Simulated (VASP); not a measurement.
Wanted: the native input for a VASP 6.6.1 run.

| Item | Value |
| --- | --- |
| Task | relaxation of cell and atoms |
| Functional | PBE |
| Potentials or basis | VASP PAW PBE potentials, release 64 (Mg, Hf_pv) |
| Cutoff | 600 eV |
| k mesh | 4 × 4 × 4 |
| Occupations | gaussian, width 0.1 eV |
| Spin | no spin polarisation |
| Dipole correction | no |
| Further INCAR settings | ALGO = Normal; EDIFF = 1e-07; IBRION = 2; EDIFFG = -0.04; NSW = 90; ISIF = 3 |

The structure of Hf2Mg lies in POSCAR:

```
Hf2Mg
1.0
    0.0000000000      4.2698709020      4.2698709020
    4.2698709020      0.0000000000      4.2698709020
    4.2698709020      4.2698709020      0.0000000000
Mg Hf
2 4
Direct
    0.5000000000      0.5000000000      0.5000000000
    0.7500000000      0.7500000000      0.7500000000
    0.6250000000      0.6250000000      0.6250000000
    0.1250000000      0.6250000000      0.6250000000
    0.6250000000      0.6250000000      0.1250000000
    0.6250000000      0.1250000000      0.6250000000
```

The input as run:

INCAR

```
PREC = Accurate
ENCUT = 600
EDIFF = 1E-7
ISMEAR = 0
SIGMA = 0.1
LREAL = False
LASPH = True
NELM = 120
ALGO = Normal
ISIF = 3
LWAVE = False
LCHARG = False
GGA = PE
IBRION = 2
NSW = 90
EDIFFG = -0.04
GGA_COMPAT = False
NELMIN = 4
```

KPOINTS

```
Automatic mesh
0
Gamma
  4 4 4
```

Potentials or basis: VASP PAW PBE potentials, release 64 (Mg, Hf_pv).

Command:

```console
$ cat potpaw_PBE.64/Mg/POTCAR potpaw_PBE.64/Hf_pv/POTCAR > POTCAR
$ mpirun -np 1 vasp_std > vasp.out
```

Results of the run:

```
Relaxed volume                        : 76.36 Å³/atom
Relaxed cell                          : a = 8.653 Å, b = 8.653 Å, c = 8.653 Å, α = 60.00°, β = 60.00°, γ = 60.00°
Space group after relaxing (to 0.1 Å) : Fd-3m (No. 227)
Energy gained by relaxing             : 4994.0 meV/atom
Ionic steps                           : 6
Pressure after relaxing               : 0.1 GPa
Band gap on the k mesh                : zero (bands 22 and 23 overlap by 0.09 eV)
```

Caveat: the volume moved by over 15 % at a fixed basis, so the end points are rough; spin-orbit coupling is left out, which moves the levels of the heavy elements.

Wall time 5.2 min on 1 thread of Intel Xeon 8481C, on a shared host, peak memory 0.36 GiB.
